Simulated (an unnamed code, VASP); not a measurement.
One calculation of TePdO, two programs

```xyz
3
Lattice="3.5830 0.0000 0.0000 -1.7915 3.1030 0.0000 0.0000 0.0000 29.6027" Properties=species:S:1:pos:R:3 pbc="T T T"
Pd    0.0000    0.0000    9.2049
O     0.0000    2.0686   10.0469
Te    1.7915    1.0343    7.7482
```

Alike in both runs: task single point; functional r2SCAN; k mesh 12 × 12 × 1; occupations fermi-dirac, width 0.02 eV; no spin polarisation.

```csv
,VASP,unnamed code
version,VASP 6.6.1,unnamed code
potentials or method,"VASP PAW PBE potentials, release 64 (Pd, O, Te)","plane waves, PAW"
plane-wave cutoff (eV),520,500
valence electrons in the cell,22,40
```

|  | VASP | unnamed code | unnamed code less VASP |
| --- | --- | --- | --- |
| rms of the force components (eV/Å) | 0.007 | 0.002 | -0.0052 |

VASP's potentials were made for PBE, not for r2SCAN. Atom by atom the forces differ by 0.009 eV/Å (rms over components). VASP's potentials hold 22 valence electrons a cell and the unnamed code's 40, so a difference there can come from the potentials and not from the codes.

Neither program's run includes spin-orbit coupling.

How long it took:

|  | VASP | unnamed code |
| --- | --- | --- |
| wall time | not given | 27 s |
| run on | 1 core | 2 threads |
| processor | Intel Xeon Platinum 8375C (Ice Lake) | Arm Neoverse V1 |
| launch command | `mpirun -np 1 vasp_std > vasp.out` | `dft run input.yaml --threads 2 --pin off --max-ram 2764MiB --backend cpu --events-out ev --progress --plain --runs-dir out` |

Each time is that of a single run on a host shared with other jobs, which can slow it. A run may also have computed things that aren't shown. The unnamed code was a development build. These times show the scale of the cost.
